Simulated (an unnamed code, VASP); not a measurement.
## K2IBr in VASP and in the unnamed code

POSCAR

```
K2IBr
1.0
    2.4917880368      1.3961903085      7.9198856884
   -2.4917880368      1.3961903085      7.9198856884
    0.0000000000     -2.7923806167      7.9198856884
Br I K
1 1 2
Direct
    1.0000000000      0.0000000000      0.0000000000
    0.5000000000      0.5000000000      0.5000000000
    0.2549275425      0.2549275425      0.2575907581
    0.7450724575      0.7450724575      0.7424092419
```

File INCAR.step1:

```
  PREC = Accurate
  ENCUT = 520
  ISMEAR = 0
  SIGMA = 0.01
  LREAL = False
  LASPH = True
  NELM = 100
  NBANDS = 24
  GGA = PE
  ALGO = Normal
  EDIFF = 1E-4
  LWAVE = True
  LCHARG = False
```

INCAR.step2

```
  PREC = Accurate
  ENCUT = 520
  EDIFF = 1E-7
  ISMEAR = 0
  SIGMA = 0.01
  LREAL = False
  LASPH = True
  NELM = 100
  ALGO = Normal
  ISIF = 2
  LWAVE = False
  LCHARG = False
  METAGGA = R2SCAN
  LMIXTAU = True
  NBANDS = 24
  ISTART = 1
```

KPOINTS

```
Automatic mesh
0
Gamma
  6 6 6
```

Input for the unnamed code:

```yaml
crystal:
  lattice:
    - [2.4917880368, 1.3961903085, 7.9198856884]
    - [-2.4917880368, 1.3961903085, 7.9198856884]
    - [0.0, -2.7923806167, 7.9198856884]
  atoms:
    - { symbol: Br, position: [1.0, 0.0, 0.0] }
    - { symbol: I, position: [0.5, 0.5, 0.5] }
    - { symbol: K, position: [0.2549275425, 0.2549275425, 0.2575907581] }
    - { symbol: K, position: [0.7450724575, 0.7450724575, 0.7424092419] }
kpoints:
  mp_grid: { grid: [6, 6, 6] }
  band_path:
    path:
      - [0.0, 0.0, 0.0]
      - [0.5, 0.5, 0.5]
      - [0.8126147454, 0.1873852546, 0.5]
      - [0.5, -0.1873852546, 0.1873852546]
      - [0.5, 0.0, 0.0]
      - [0.3436926273, -0.3436926273, 0.0]
      - [0.6563073727, 0.0, 0.3436926273]
      - [0.5, 0.0, 0.5]
    npoints: 1
hamiltonian:
  xc: r2scan
scf:
  occupations: { method: fixed }
  n_extra_bands: 5
output:
  forces: true
  stress: true
  eigenvalues: true
  write_density: true
  write_potential: true
  elf: true
  volumetric_format: npy
```

Change from the starting cell: uniaxial_x strain +3.0%.

Alike in both runs: task single point; functional r2SCAN; k mesh 6 × 6 × 6; no spin polarisation.

```csv
,VASP,unnamed code
version,VASP 6.6.1,unnamed code
potentials or method,"VASP PAW PBE potentials, release 64 (Br, I, K_sv)","plane waves, PAW"
plane-wave cutoff (eV),520,500
occupations,"gaussian, width 0.01 eV",fixed
valence electrons in the cell,32,42
```

```tsv
	VASP	unnamed code	unnamed code less VASP
gap on the k mesh at the Fermi level (eV)	4.37	4.37	+0.002
pressure (GPa)	-0.4	-0.4	+0.01
traceless stress, the component that is largest in VASP (GPa)	-0.27	-0.27	+0.001
```

VASP's potentials were made for PBE, not for r2SCAN. VASP's potentials hold 32 valence electrons a cell and the unnamed code's 42, so a difference there can come from the potentials and not from the codes.

Neither program's run includes spin-orbit coupling.

How long it took:

- unnamed code: 24 s of wall time on 4 threads (processor not recorded), started by `dft run input.yaml --threads 4 --pin off --max-ram 3686MiB --backend cpu --events-out ev --progress --plain --runs-dir out`.

Each run was timed once on a shared host, so it is rough. A time includes anything else that the run computed. The unnamed code was a development build.
